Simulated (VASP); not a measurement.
# Nb (Im-3m) in VASP: further runs

The runs below take Nb through single point, relaxation of cell and atoms, with PBEsol+D3(BJ).

Program: VASP 6.6.1. These are calculated values, not measurements. Logs are shortened: lines on timing, memory, paths and dates and some standing lists are left out, and cuts for length are marked.

### 1 The cell of the first run

The structure is cubic, space group Im-3m (No. 229). Conventional cell: a = 3.270 Å, b = 3.270 Å, c = 3.270 Å, α = 90.00°, β = 90.00°, γ = 90.00°. Within 3.7 Å of Nb (site symmetry m-3m) lie 14 Nb at 2.83 to 3.27 Å.

### 2 Single point, PBEsol+D3(BJ)

Input file INCAR:

```
SYSTEM = Nb
PREC = Accurate
ENCUT = 500
EDIFF = 1E-6
ISMEAR = 0
SIGMA = 0.1
LREAL = .FALSE.
LASPH = .TRUE.
NELM = 120
ALGO = Normal
ISIF = 2
LWAVE = .FALSE.
LCHARG = .TRUE.
GGA = PS
IVDW = 12
LELF = .TRUE.
LVHAR = .TRUE.
NBANDS = 12
GGA_COMPAT = .FALSE.
```

Input file KPOINTS:

```
Automatic mesh
0
G
  8 8 8
  0 0 0
```

Input file POSCAR:

```
Nb
1.0
   -1.6350000000      1.6350000000      1.6350000000
    1.6350000000     -1.6350000000      1.6350000000
    1.6350000000      1.6350000000     -1.6350000000
Nb
1
Direct
    0.0000000000      0.0000000000      0.0000000000
```

Potentials or basis: VASP PAW PBE potentials, release 64 (Nb_sv).

Command:

```
> cat potpaw_PBE.64/Nb_sv/POTCAR > POTCAR
> mpirun -np 1 vasp_std > vasp.out
```

OUTCAR:

```text
SYSTEM = Nb
   PREC = Accurate
   ENCUT = 500
   EDIFF = 1E-6
   ISMEAR = 0
   LREAL = .FALSE.
   LASPH = .TRUE.
   NELM = 120
   ISIF = 2
   GGA = PS
   IVDW = 12
 IVDW          = 12

 ion  position               nearest neighbor table
   1  0.000  0.000  0.000-

  LATTYP: Found a body centered cubic cell.
 ALAT       =     3.2700000000

  Lattice vectors:

 A1 = (  -1.6350000000,   1.6350000000,   1.6350000000)
 A2 = (   1.6350000000,  -1.6350000000,   1.6350000000)
 A3 = (   1.6350000000,   1.6350000000,  -1.6350000000)

Analysis of symmetry for initial positions (statically):
=====================================================================
 Subroutine PRICEL returns:
 Original cell was already a primitive cell.

 Routine SETGRP: Setting up the symmetry group for a
 body centered cubic supercell.

 Subroutine GETGRP returns: Found 48 space group operations
 (whereof 48 operations were pure point group operations)
 out of a pool of 48 trial point group operations.

The static configuration has the point symmetry O_h .

Analysis of symmetry for dynamics (positions and initial velocities):
=====================================================================
 Subroutine PRICEL returns:
 Original cell was already a primitive cell.

 Routine SETGRP: Setting up the symmetry group for a
 body centered cubic supercell.

 Subroutine GETGRP returns: Found 48 space group operations
 (whereof 48 operations were pure point group operations)
 out of a pool of 48 trial point group operations.

The dynamic configuration has the point symmetry O_h .

 Subroutine INISYM returns: Found 48 space group operations
 (whereof 48 operations are pure point group operations),
 and found     1 'primitive' translations

----------------------------------------------------------------------------------------

                                     Primitive cell

  volume of cell :      17.4829

  direct lattice vectors                    reciprocal lattice vectors
    -1.635000000  1.635000000  1.635000000     0.000000000  0.305810398  0.305810398
     1.635000000 -1.635000000  1.635000000     0.305810398  0.000000000  0.305810398
     1.635000000  1.635000000 -1.635000000     0.305810398  0.305810398  0.000000000

  length of vectors
     2.831903070  2.831903070  2.831903070     0.432481212  0.432481212  0.432481212

  position of ions in fractional coordinates (direct lattice)
     0.000000000  0.000000000  0.000000000

  ion indices of the primitive-cell ions
   primitive index   ion index
                 1           1

----------------------------------------------------------------------------------------

 KPOINTS: Automatic mesh

Automatic generation of k-mesh.
 Grid dimensions read from file:
 generate k-points for:    8    8    8

 Generating k-lattice:

  Cartesian coordinates                     Fractional coordinates (reciprocal lattice)
     0.000000000  0.038226300  0.038226300     0.125000000  0.000000000  0.000000000
     0.038226300  0.000000000  0.038226300     0.000000000  0.125000000  0.000000000
     0.038226300  0.038226300  0.000000000     0.000000000  0.000000000  0.125000000

  Length of vectors
     0.054060151  0.054060151  0.054060151

  Shift w.r.t. Gamma in fractional coordinates (k-lattice)
     0.000000000  0.000000000  0.000000000

 Subroutine IBZKPT returns following result:
 ===========================================

 Found     29 irreducible k-points:

 Following reciprocal coordinates:
            Coordinates               Weight
  0.000000  0.000000  0.000000      1.000000
  0.125000  0.000000  0.000000     12.000000
  0.250000  0.000000  0.000000     12.000000
  0.375000  0.000000  0.000000     12.000000
  0.500000  0.000000  0.000000      6.000000
  0.125000  0.125000  0.000000     24.000000
[... 16 lines left out ...]
 -0.250000  0.250000  0.250000      6.000000
 -0.375000  0.375000  0.250000     24.000000
 [... further k-points ...]
   k-points           NKPTS =     29   k-points in BZ     NKDIM =     29   number of bands    NBANDS=     12
   number of dos      NEDOS =    301   number of ions     NIONS =      1
   total plane-waves  NPLWV =  13824
   dimension x,y,z NGX =    24 NGY =   24 NGZ =   24
   dimension x,y,z NGXF=    48 NGYF=   48 NGZF=   48
   ions per type =               1
   NGX,Y,Z   is equivalent  to a cutoff of  14.09, 14.09, 14.09 a.u.
   NGXF,Y,Z  is equivalent  to a cutoff of  28.18, 28.18, 28.18 a.u.
 SYSTEM =  Nb
   PREC   = accura    normal or accurate (medium, high low for compatibility)
   ISTART =      0    job   : 0-new  1-cont  2-samecut
   ICHARG =      2    charge: 1-file 2-atom 10-const
   ISPIN  =      1    spin polarized calculation?
   LNONCOLLINEAR =      F non collinear calculations
   LSORBIT =      F    spin-orbit coupling
   LASPH  =      T    aspherical Exc in radial PAW
   ENCUT  =  500.0 eV  36.75 Ry    6.06 a.u.   5.16  5.16  5.16*2*pi/ulx,y,z
   NELM   =    120;   NELMIN=  2; NELMDL= -5     # of ELM steps
   EDIFF  = 0.1E-05   stopping-criterion for ELM
   LREAL  =      F    real-space projection
   EDIFFG = 0.1E-04   stopping-criterion for IOM
   NSW    =      0    number of steps for IOM
   IBRION =     -1    ionic relax: 0-MD 1-quasi-New 2-CG
   NFREE  =      0    steps in history (QN), initial steepest desc. (CG)
   ISIF   =      2    stress and relaxation
   ISYM   =      2    0-nonsym 1-usesym 2-fastsym
   POTIM  = 0.5000    time-step for ionic-motion
   TEBEG  =    0.0;   TEEND  =   0.0 temperature during run
   PSTRESS=    0.0 pullay stress
   NELECT =      13.0000    total number of electrons
   NUPDOWN=      -1.0000    fix difference up-down
   EMIN   =  10.00;   EMAX   =-10.00  energy-range for DOS
   EFERMI =   0.00;   METHOD = LEGACY
   ISMEAR =     0;   SIGMA  =   0.10  broadening in eV -4-tet -1-fermi 0-gaus
   EFERMI_NEDOS =   21; number of points for ismear=-14 and -15
   IALGO  =     38    algorithm
   IMIX   =      4    mixing-type and parameters
     AMIX     =   0.40;   BMIX     =  1.00
     AMIX_MAG =   1.60;   BMIX_MAG =  1.00
  volume/ion in A,a.u.               =      17.48       117.98
  Fermi-wavevector in a.u.,A,eV,Ry     =   1.483149  2.802746 29.929167  2.199732
  Thomas-Fermi vector in A             =   2.596847
   LORBIT       =      0    0 simple, 1 ext, 2 COOP (PROOUT), +10 PAW based schemes
   GGA     = PS    functional components
   LHFCALC =     F    Hartree Fock is set to
   AEXX    =    0.0000 exact exchange contribution
   IVDW    =    12    specifies the selected vdW correction
   LEPSILON=     F    determine dielectric tensor
   LRPA    =     F    only Hartree local field effects (RPA)
 non-spin polarized calculation
 Gauss-broadening in eV      SIGMA  =   0.10
  energy-cutoff  :      500.00
  volume of cell :       17.48
 maximum number of plane-waves:       466
 NGX is ok and might be reduce to    24

 number of electron      13.0000001 magnetization

 Free energy of the ion-electron system (eV)
  ---------------------------------------------------
  ext. energy  EPLUGINS =         0.00000000
  ---------------------------------------------------
  free energy    TOTEN  =       -10.97966143 eV

  energy without entropy =      -10.97304959  energy(sigma->0) =      -10.97635551

 E-fermi :  11.3160     XC(G=0): -12.7886

 val. band max:       11.2852724052   @ k =   0.3750   0.2500   0.0000
 cond. band min:      11.3387648710   @ k =   0.2500   0.0000   0.0000
 fundamental gap:      0.0534924658
 Fermi energy:        11.3160309580

 k-point     1 :       0.0000    0.0000    0.0000
  band No.  band energies     occupation
      1     -42.8012      2.00000
      2     -18.0470      2.00000
      3     -18.0470      2.00000
      4     -18.0470      2.00000
      5       5.4367      2.00000
      6      11.8017      0.00000
      7      11.8017      0.00000
      8      11.8017      0.00000
      9      14.8153      0.00000
     10      14.8153      0.00000
     11      25.7578      0.00000
     12      25.7578      0.00000

 k-point     2 :       0.1250    0.0000    0.0000
  band No.  band energies     occupation
      1     -42.7613      2.00000
      2     -18.2829      2.00000
      3     -18.1185      2.00000
      4     -18.0492      2.00000
      5       6.0780      2.00000
      6      11.4143      0.16476
      7      11.6678      0.00000
      8      12.4385      0.00000
      9      14.3372      0.00000
     10      14.8250      0.00000
     11      26.2276      0.00000
     12      26.8832      0.00000

 k-point     3 :       0.2500    0.0000    0.0000
  band No.  band energies     occupation
      1     -42.6636      2.00000
      2     -18.8271      2.00000
      3     -18.2871      2.00000
      4     -18.0546      2.00000
      5       7.4140      2.00000
      6      10.6139      2.00000
      7      11.3388      0.74783
      8      14.2204      0.00000
      9      14.2833      0.00000
     10      14.9726      0.00000
     11      25.9867      0.00000
     12      27.7725      0.00000
[... 286 lines left out ...]
 k-point    23 :      -0.2500    0.2500    0.2500
  band No.  band energies     occupation
      1     -42.5463      2.00000
      2     -18.8586      2.00000
      3     -18.5493      2.00000
      4     -18.5493      2.00000
      5       8.9434      2.00000
      6      10.2673      2.00000
      7      12.4309      0.00000
      8      12.4309      0.00000
      9      14.0349      0.00000
     10      16.3645      0.00000
     11      26.3116      0.00000
     12      30.0078      0.00000

 k-point    24 :      -0.3750    0.3750    0.2500
  band No.  band energies     occupation
      1     -42.4618      2.00000
      2     -19.1591      2.00000
      3     -18.7274      2.00000
      4     -18.5962      2.00000
      5       8.9737      2.00000
      6       9.5096      2.00000
      7      12.4277      0.00000
      8      13.2101      0.00000
      9      16.0887      0.00000
     10      17.4975      0.00000
     11      25.6280      0.00000
     12      27.5364      0.00000

 [... further k-points ...]

------------------------ aborting loop because EDIFF is reached ----------------------------------------

 Edisp (eV)   -0.77529

 E8    (eV) :    -0.5509

  FORCE on cell =-STRESS in cart. coord.  units (eV):
  Direction    XX          YY          ZZ          XY          YZ          ZX
  --------------------------------------------------------------------------------------
  -------------------------------------------------------------------------------------
  Total      -0.71011    -0.71011    -0.71011     0.00000    -0.00000     0.00000
  in kB     -65.07621   -65.07621   -65.07621     0.00000    -0.00000     0.00000
  external pressure =      -65.08 kB  Pullay stress =        0.00 kB

 VOLUME and BASIS-vectors are now :
 -----------------------------------------------------------------------------
  energy-cutoff  :      500.00
  volume of cell :       17.48
      direct lattice vectors                 reciprocal lattice vectors
    -1.635000000  1.635000000  1.635000000     0.000000000  0.305810398  0.305810398
     1.635000000 -1.635000000  1.635000000     0.305810398  0.000000000  0.305810398
     1.635000000  1.635000000 -1.635000000     0.305810398  0.305810398  0.000000000

 POSITION                                       TOTAL-FORCE (eV/Angst)
 -----------------------------------------------------------------------------------
      0.00000      0.00000      0.00000         0.000000     -0.000000      0.000000
 -----------------------------------------------------------------------------------
    total drift:                                0.000000      0.000000      0.000000

  FREE ENERGIE OF THE ION-ELECTRON SYSTEM (eV)
  ---------------------------------------------------
  free  energy   TOTEN  =       -11.7549470917 eV

  energy  without entropy=      -11.7483352523  energy(sigma->0) =      -11.75164117
```

It took 6.2 s on 1 thread of Intel Xeon 8481C, shared host; peak memory 0.15 GiB.

What came out:

| Property | Result |
| --- | --- |
| Free energy | -11.7549 eV |
| Pressure | -6.5 GPa |
| Band gap on the k mesh | zero (an odd number of electrons rules out a gap without spin polarisation) |
| Dispersion energy per atom | -0.775 eV |

Levels at points of the mesh, in eV from the Fermi level:
```tsv
k point	band 3	band 4	band 5	band 6	band 7	band 8	band 9	band 10
(0.00, 0.00, 0.00)	-29.36	-29.36	-5.88	0.49	0.49	0.49	3.50	3.50
(0.50, 0.00, 0.00)	-29.83	-29.38	-3.73	-1.62	2.58	3.55	4.26	6.79
(0.50, 0.50, 0.50)	-30.38	-30.38	-3.77	-3.77	5.97	5.97	5.97	9.45
```

Caveat: the cell stands under tension; the PAW data sets were made with another functional, which shifts forces and pressure a little.

### 3 Relaxation of cell and atoms, PBEsol+D3(BJ)

Input file INCAR:

```
ALGO     = Normal         # electronic algorithm
EDIFF    = 1E-7           # SCF threshold, eV
EDIFFG   = -0.002         # ionic threshold
ENCUT    = 500            # plane-wave cutoff, eV
GGA      = PS             # functional
GGA_COMPAT= F            
IBRION   = 2              # ionic algorithm
ISIF     = 3              # what is computed and relaxed
ISMEAR   = 0              # smearing method
IVDW     = 12             # dispersion correction
LASPH    = T              # aspherical terms in the spheres
LCHARG   = F              # write CHGCAR
LREAL    = F              # projectors in reciprocal space
LWAVE    = F              # write WAVECAR
NELM     = 120            # most SCF steps
NELMIN   = 4            
NSW      = 100            # ionic steps
PREC     = Accurate       # precision mode
SIGMA    = 0.1            # smearing width, eV
```

Input file KPOINTS:

```
k-points
0
Gamma
  18 18 18
```

POSCAR is that of step 2.

Potentials or basis: VASP PAW PBE potentials, release 64 (Nb_sv).

Command:

```
> cat potpaw_PBE.64/Nb_sv/POTCAR > POTCAR
> mpirun -np 1 vasp_std > vasp.out
```

It took 83 s on 1 thread of Intel Xeon 8481C, shared host; peak memory 0.18 GiB.

It converged, with:

| Item | Value |
| --- | --- |
| Free energy | -11.7460 eV |
| Relaxed volume | 16.81 Å³/atom |
| Relaxed cell | a = 2.795 Å, b = 2.795 Å, c = 2.795 Å, α = 109.47°, β = 109.47°, γ = 109.47° |
| Space group after relaxing (to 0.1 Å) | Im-3m (No. 229) |
| Energy gained by relaxing | 15.5 meV/atom |
| Ionic steps | 4 |
| Pressure after relaxing | 0.0 GPa |
| Band gap on the k mesh | zero (an odd number of electrons rules out a gap without spin polarisation) |
| Dispersion energy per atom | -0.807 eV |

The path:
| step | energy change (eV) | largest force (eV/Å) | pressure (GPa) | volume (Å³) |
| --- | --- | --- | --- | --- |
| 1 | 0.0000 | 0.0000 | -7.14 | 17.48 |
| 2 | 0.0438 | 0.0000 | 16.49 | 15.59 |
| 3 | -0.0155 | 0.0000 | -0.17 | 16.82 |
| 4 | -0.0155 | 0.0000 | -0.01 | 16.81 |

Final structure:
```
CELL_PARAMETERS angstrom
-1.61365 1.61365 1.61365
1.61365 -1.61365 1.61365
1.61365 1.61365 -1.61365
ATOMIC_POSITIONS crystal
Nb 0.00000 0.00000 0.00000
```

Levels at points of the mesh, in eV from the Fermi level:
| k point | band 4 | band 5 | band 6 | band 7 | band 8 | band 9 |
| --- | --- | --- | --- | --- | --- | --- |
| (0.00, 0.00, 0.00) | -29.34 | -6.09 | 0.34 | 0.34 | 0.34 | 3.49 |
| (0.50, 0.00, 0.00) | -29.36 | -4.04 | -1.88 | 2.65 | 3.57 | 4.31 |
| (0.50, 0.50, 0.50) | -30.49 | -4.16 | -4.16 | 6.13 | 6.13 | 6.13 |

Caveat: the PAW data sets were made with another functional, which shifts forces and pressure a little.

The gap in the log of VASP goes by the Fermi energy; the results here count the filled bands.